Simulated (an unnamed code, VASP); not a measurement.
**Two plane-wave programs on AlP**

```
Al P
1.0
     3.92631    0.00000    0.00000
    -1.96315    3.40028    0.00000
     0.00000    0.00000   17.51750
Al P
2 2
Direct
  0.33333 0.66667 0.25739
  0.50000 0.00000 0.47767
  0.66667 0.33333 0.25689
  0.83333 0.66667 0.47717
```

Alike in both runs: task single point; functional PBE; dispersion D3(BJ); k mesh 9 × 9 × 1; occupations gaussian, width 0.05 eV; no spin polarisation.

```csv
,VASP,unnamed code
version,VASP 6.6.1,unnamed code
potentials or method,"VASP PAW PBE potentials, release 64 (Al, P), cutoff 400 eV","scalar-relativistic, plane waves, PAW"
valence electrons in the cell,16,16
```

```csv
,VASP,unnamed code,unnamed code less VASP
gap on the k mesh at the Fermi level (eV),1.75,1.75,-0.001
least direct gap on the mesh (eV),1.82,1.82,0.000
rms of the force components (eV/Å),0.085,0.086,+0.0002
```

How long it took:

|  | VASP | unnamed code |
| --- | --- | --- |
| wall time | not given | 10 s |
| run on | 1 core | 1 thread |
| processor | Intel Xeon Platinum 8124M (Skylake/Cascade Lake) | Arm Neoverse V1 |
| launch command | `mpirun -np 1 vasp_std > vasp.out` | `dft run input.yaml --threads 1 --pin off --max-ram 3072MiB --backend cpu --events-out ev --progress --plain --runs-dir out` |

Each run was timed once on a host shared with other jobs, which can slow it. A run may also have computed things that aren't shown. The unnamed code was a development build. These times show the scale of the cost.
